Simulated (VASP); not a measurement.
# Ta (Im-3m) in VASP: a series of runs, part 2 of 2

VASP 6.6.1.

## Step 3: Single point, PBEsol

The input, INCAR:

```
SYSTEM = Ta
PREC = Accurate
ENCUT = 520
EDIFF = 1E-7
ISMEAR = -1
SIGMA = 0.08
LREAL = .FALSE.
LASPH = .TRUE.
NELM = 100
ALGO = Normal
ISIF = 2
LWAVE = .FALSE.
LCHARG = .FALSE.
GGA = PS
NBANDS = 12
```

The input, KPOINTS:

```
Automatic mesh
0
G
  16 16 16
  0 0 0
```

The input, POSCAR:

```
Ta
1.0
   -1.6604479037      1.6604479037      1.6604479037
    1.6604479037     -1.6604479037      1.6604479037
    1.6604479037      1.6604479037     -1.6604479037
Ta
1
Direct
    0.0000000000      0.0000000000      0.0000000000
```

Potentials or basis: VASP PAW PBE potentials, release 64 (Ta_pv).

Started as:

```sh
$ cat potpaw_PBE.64/Ta_pv/POTCAR > POTCAR
$ mpirun -np 1 vasp_std > vasp.out
```

It took 20 s on 1 thread of Intel Xeon Platinum 8488C (Sapphire Rapids), shared host; peak memory 0.16 GiB.

The run converged. Its results:

| Property | Result |
| --- | --- |
| Free energy | -12.5500 eV |
| Pressure | -6.6 GPa |
| Band gap on the k mesh | zero (an odd number of electrons rules out a gap without spin polarisation) |

Levels at points of the mesh, in eV from the Fermi level:
```
           k point  band 1  band 2  band 3  band 4  band 5  band 6  band 7  band 8  band 9  band 10
(0.00, 0.00, 0.00)  -33.09  -33.09  -33.09   -7.86    0.72    0.72    0.72    3.94    3.94    14.61
(0.50, 0.00, 0.00)  -34.21  -33.45  -33.09   -4.31   -1.50    1.54    3.80    4.81    7.65    11.44
(0.50, 0.50, 0.50)  -33.87  -33.87  -33.87   -3.71   -3.71    6.71    6.71    6.71    8.52     8.52
```

Caveat: the cell stands under tension; the PAW data sets were made with another functional, which shifts forces and pressure a little; spin-orbit coupling is left out, which moves the levels of the heavy elements.

## Step 4: Single point, PBE, non-collinear spin, zero start, spin-orbit coupling

The input, INCAR:

```
  PREC = Accurate
  ENCUT = 520
  EDIFF = 1E-7
  ISMEAR = -1
  SIGMA = 0.08
  LREAL = False
  LASPH = True
  NELM = 150
  ALGO = Normal
  ISIF = 2
  LWAVE = False
  LCHARG = True
  LNONCOLLINEAR = True
  MAGMOM = 0 0 0
  LORBIT = 11
  LSORBIT = True
  GGA_COMPAT = False
  LORBMOM = True
  LMAXMIX = 4
  GGA = PE
  LVHAR = True
  NBANDS = 22
```

The input, KPOINTS:

```
Automatic mesh
0
Gamma
  16 16 16
```

POSCAR is that of step 3.

Potentials or basis: VASP PAW PBE potentials, release 64 (Ta_pv).

Started as:

```sh
$ cat potpaw_PBE.64/Ta_pv/POTCAR > POTCAR
$ mpirun -np 1 vasp_ncl > vasp.out
```

OUTCAR:

```text
PREC = Accurate
   ENCUT = 520
   EDIFF = 1E-7
   ISMEAR = -1
   LREAL = False
   LASPH = True
   NELM = 150
   ISIF = 2
   LNONCOLLINEAR = True
   LORBIT = 11
   LSORBIT = True
   GGA = PE

 ion  position               nearest neighbor table
   1  0.000  0.000  0.000-

  LATTYP: Found a body centered cubic cell.
 ALAT       =     3.3208958074

  Lattice vectors:

 A1 = (  -1.6604479037,   1.6604479037,   1.6604479037)
 A2 = (   1.6604479037,  -1.6604479037,   1.6604479037)
 A3 = (   1.6604479037,   1.6604479037,  -1.6604479037)

Analysis of symmetry for initial positions (statically):
=====================================================================
 Subroutine PRICEL returns:
 Original cell was already a primitive cell.
[... 846 lines left out ...]
 ----------------------------------------
           -0.000   0.000   0.000

 Spin-Orbit-Coupling matrix elements

 Ion:    1  E_soc:     -1.4125413
 l=   1
     0.0000000    -0.2140633    -0.2140633
    -0.2140633     0.0000000    -0.2140633
    -0.2140633    -0.2140633     0.0000000
 l=   2
     0.0000000    -0.0053403     0.0000000    -0.0053403    -0.0160200
    -0.0053403     0.0000000    -0.0120150    -0.0053403    -0.0040050
     0.0000000    -0.0120150     0.0000000    -0.0120150     0.0000000
    -0.0053403    -0.0053403    -0.0120150     0.0000000    -0.0040050
    -0.0160200    -0.0040050     0.0000000    -0.0040050     0.0000000
 l=   3
     0.0000000     0.0000000     0.0000000     0.0000000     0.0000000     0.0000000     0.0000000
     0.0000000     0.0000000     0.0000000     0.0000000     0.0000000     0.0000000     0.0000000
     0.0000000     0.0000000     0.0000000     0.0000000     0.0000000     0.0000000     0.0000000
     0.0000000     0.0000000     0.0000000     0.0000000     0.0000000     0.0000000     0.0000000
     0.0000000     0.0000000     0.0000000     0.0000000     0.0000000     0.0000000     0.0000000
     0.0000000     0.0000000     0.0000000     0.0000000     0.0000000     0.0000000     0.0000000
     0.0000000     0.0000000     0.0000000     0.0000000     0.0000000     0.0000000     0.0000000

 total charge

# of ion       s       p       d       tot
------------------------------------------
    1        0.367   6.164   2.381   8.913

 magnetization (x)

# of ion       s       p       d       tot
------------------------------------------
    1       -0.000   0.000   0.000   0.000

 magnetization (y)

# of ion       s       p       d       tot
------------------------------------------
    1        0.000  -0.000  -0.000  -0.000

 magnetization (z)

# of ion       s       p       d       tot
------------------------------------------
    1        0.000   0.000   0.000   0.000
```

OSZICAR:

```text
N       E                     dE             d eps       ncg     rms          rms(c)
DAV:   1     0.907098707801E+02    0.90710E+02   -0.59260E+03  6380   0.103E+03
DAV:   2    -0.103501257276E+02   -0.10106E+03   -0.98054E+02  7604   0.321E+02
DAV:   3    -0.130111401053E+02   -0.26610E+01   -0.26303E+01  7682   0.491E+01
DAV:   4    -0.130247516423E+02   -0.13612E-01   -0.13606E-01  7328   0.378E+00
DAV:   5    -0.130248555625E+02   -0.10392E-03   -0.10392E-03  7572   0.307E-01    0.131E+01
DAV:   6    -0.126492045283E+02    0.37565E+00   -0.31727E-01  7354   0.654E+00    0.629E+00
DAV:   7    -0.125390287906E+02    0.11018E+00   -0.26795E-01  7390   0.556E+00    0.116E+00
DAV:   8    -0.125390219427E+02    0.68480E-05   -0.77115E-03  7782   0.534E-01    0.311E-01
DAV:   9    -0.125384123208E+02    0.60962E-03   -0.17294E-03  7510   0.493E-01    0.676E-02
DAV:  10    -0.125383833104E+02    0.29010E-04   -0.84749E-05  7240   0.109E-01    0.241E-02
DAV:  11    -0.125383794962E+02    0.38142E-05   -0.52032E-06  7684   0.279E-02    0.290E-03
DAV:  12    -0.125383794958E+02    0.40563E-09   -0.12628E-07  7000   0.430E-03
   1 F= -.12538379E+02 E0= -.12522496E+02  d E =-.317680E-01  mag=    -0.0000     0.0000    -0.0000
```

Wall time 66 s (1 thread of Intel Xeon Platinum 8488C (Sapphire Rapids), shared host); peak memory 0.25 GiB.

Results:

```
Free energy                                           : -12.5384 eV
Pressure                                              : -0.1 GPa
Net moment                                            : 0.00 μB per cell
Valence electrons inside the program's atomic spheres : Ta 8.91
```

Moments on the atoms (μB; x, y, z):
```
Ta  0.00 0.00 0.00
```

## Step 5: Single point, PBE

The input, INCAR:

```
PREC     = Accurate       # precision mode
ENCUT    = 520            # plane-wave cutoff, eV
EDIFF    = 1E-6           # SCF threshold, eV
ISMEAR   = -1             # smearing method
SIGMA    = 0.08           # smearing width, eV
LREAL    = F              # projectors in reciprocal space
LASPH    = T              # aspherical terms in the spheres
NELM     = 100            # most SCF steps
ALGO     = Normal         # electronic algorithm
ISIF     = 2              # what is computed and relaxed
LWAVE    = F              # write WAVECAR
LCHARG   = F              # write CHGCAR
GGA      = PE             # functional
NBANDS   = 12             # bands
```

The input, KPOINTS:

```
regular mesh
0
Gamma
  16 16 16
```

The input, POSCAR:

```
Ta
1.0
   -1.6604479152      1.6604479152      1.6604479152
    1.6604479152     -1.6604479152      1.6604479152
    1.6604479152      1.6604479152     -1.6604479152
Ta
1
Direct
    0.0000000000      0.0000000000      0.0000000000
```

Started as:

```sh
$ cat potpaw_PBE.64/Ta_pv/POTCAR > POTCAR
$ mpirun -np 1 vasp_std > vasp.out
```

It took 25 s on 1 thread of Intel Xeon 8259CL, shared host; peak memory 0.16 GiB.

The run converged. Its results:

```
Free energy            : -11.8252 eV
Pressure               : 0.1 GPa
Band gap on the k mesh : zero (an odd number of electrons rules out a gap without spin polarisation)
```

Levels at points of the mesh, in eV from the Fermi level:
```csv
k point,band 1,band 2,band 3,band 4,band 5,band 6,band 7,band 8,band 9,band 10
"(0.00, 0.00, 0.00)",-33.14,-33.14,-33.14,-7.85,0.74,0.74,0.74,3.95,3.95,14.64
"(0.50, 0.00, 0.00)",-34.25,-33.50,-33.14,-4.30,-1.49,1.52,3.82,4.83,7.64,11.47
"(0.50, 0.50, 0.50)",-33.91,-33.91,-33.91,-3.70,-3.70,6.70,6.70,6.70,8.51,8.51
```

Caveat: spin-orbit coupling is left out, which moves the levels of the heavy elements.

## Step 6: Single point, r2SCAN+D3(BJ)

This run uses another cell than the first one, of 17.84 Å³/atom.

The input, POSCAR:

```
Ta
1.0
   -1.6459496395      1.6459496395      1.6459496395
    1.6459496395     -1.6459496395      1.6459496395
    1.6459496395      1.6459496395     -1.6459496395
Ta
1
Direct
    0.0000000000      0.0000000000      0.0000000000
```

The input, INCAR.step1:

```
ALGO     = Normal         # electronic algorithm
EDIFF    = 1E-4           # SCF threshold, eV
ENCUT    = 520            # plane-wave cutoff, eV
GGA      = PE             # functional
ISMEAR   = -1             # smearing method
LASPH    = True           # aspherical terms in the spheres
LCHARG   = False          # write CHGCAR
LREAL    = False          # projectors in reciprocal space
LWAVE    = True           # write WAVECAR
NBANDS   = 12             # bands
NELM     = 80             # most SCF steps
PREC     = Accurate       # precision mode
SIGMA    = 0.08           # smearing width, eV
```

The input, INCAR.step2:

```
ALGO     = Normal         # electronic algorithm
EDIFF    = 1E-6           # SCF threshold, eV
ENCUT    = 520            # plane-wave cutoff, eV
ISIF     = 2              # what is computed and relaxed
ISMEAR   = -1             # smearing method
ISTART   = 1            
IVDW     = 12             # dispersion correction
LASPH    = True           # aspherical terms in the spheres
LCHARG   = False          # write CHGCAR
LMIXTAU  = True         
LREAL    = False          # projectors in reciprocal space
LWAVE    = False          # write WAVECAR
METAGGA  = R2SCAN         # meta-GGA
NBANDS   = 12             # bands
NELM     = 80             # most SCF steps
PREC     = Accurate       # precision mode
SIGMA    = 0.08           # smearing width, eV
VDW_A1   = 0.49484001   
VDW_A2   = 5.73083694   
VDW_S6   = 1.0          
VDW_S8   = 0.78981345
```

The input, KPOINTS:

```
k-points
0
Gamma
  16 16 16
```

Potentials or basis: VASP PAW PBE potentials, release 64 (Ta_pv).

Started as:

```sh
$ cat potpaw_PBE.64/Ta_pv/POTCAR > POTCAR
$ cp INCAR.step1 INCAR
$ mpirun -np 1 vasp_std > vasp.out
$ cp INCAR.step2 INCAR
$ mpirun -np 1 vasp_std > vasp.out
```

It took 1.9 min on 1 thread of Intel Xeon 8259CL, shared host; peak memory 0.18 GiB.

Results (log left out):

* Free energy: -48.9033 eV
* Pressure: 0.7 GPa
* Band gap on the k mesh: zero (an odd number of electrons rules out a gap without spin polarisation)
* Dispersion energy per atom: -0.315 eV

Levels at points of the mesh, in eV from the Fermi level:
```tsv
k point	band 3	band 4	band 5	band 6	band 7	band 8
(0.00, 0.00, 0.00)	-34.18	-8.36	0.85	0.85	0.85	4.37
(0.50, 0.00, 0.00)	-34.18	-4.59	-1.59	1.53	4.25	5.33
(0.50, 0.50, 0.50)	-35.06	-4.00	-4.00	7.20	7.20	7.20
```

Caveat: the PAW data sets were made with another functional, which shifts forces and pressure a little; spin-orbit coupling is left out, which moves the levels of the heavy elements.

## Step 7: Summary

```tsv
level	spin	cell	gap on the mesh (eV)	pressure (GPa)
PBE	off	a = 2.876 Å, angles 109.5°, 1 atom	none	0.1
PBEsol	off	a = 2.876 Å, angles 109.5°, 1 atom	none	-6.6
PBE	non-collinear, zero start, SOC	a = 2.876 Å, angles 109.5°, 1 atom	-	-0.1
r2SCAN+D3(BJ)	off	a = 2.851 Å, angles 109.5°, 1 atom	none	0.7
```

Alike in all rows: task single point; potentials or basis VASP PAW PBE potentials, release 64 (Ta_pv); k mesh 16 × 16 × 16; cutoff (eV) 520; smearing fermi-dirac 0.08 eV.

The pressure there spans -6.6 GPa (PBEsol) to 0.1 GPa (PBE); a positive pressure means that this level wants a larger cell, a negative one a smaller.

Caveats: spin-orbit coupling is left out, which moves the levels of the heavy elements (at least some runs); the PAW data sets were made with another functional, which shifts forces and pressure a little (at least some runs); the cell stands under tension (at least some runs).

Total energies depend on the potentials used, so only differences within one code and one set of settings carry meaning.
